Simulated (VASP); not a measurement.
TiSi:

```
Ti Si
1.0
     1.80959   -2.09513   -0.00546
     1.83089    2.11340   -0.00302
    -0.00888    0.00219    3.77883
Ti Si
1 1
Cartesian
  1.8104 0.0334 -0.0619
  -0.0784 0.0550 1.8888
```

Program: VASP 6.6.1. Alike in all runs: task single point; level PBEsol; potentials or basis VASP PAW PBE potentials, release 64 (Ti_sv, Si); no spin polarisation; cell as given; cutoff (eV) 520; smearing gaussian 0.1 eV.

Q: Order these runs on this cell by their pressure, lowest first.
A. k mesh 10 × 10 × 8
B. k mesh 1 × 1 × 1
C. k mesh 2 × 2 × 2

A: B (-13.1 GPa), C (-4.8 GPa), A (-2.5 GPa).

Caveats: some runs use coarse meshes; the PAW data sets were made with another functional, which shifts forces and pressure a little.

Run times: 3 timed runs behind this (PBEsol single point; inputs of 2 atoms) took 2.9 s to 3.1 min of wall time each, on one MPI rank of Intel Xeon 8259CL. The hosts were shared with other jobs, which can slow a run.
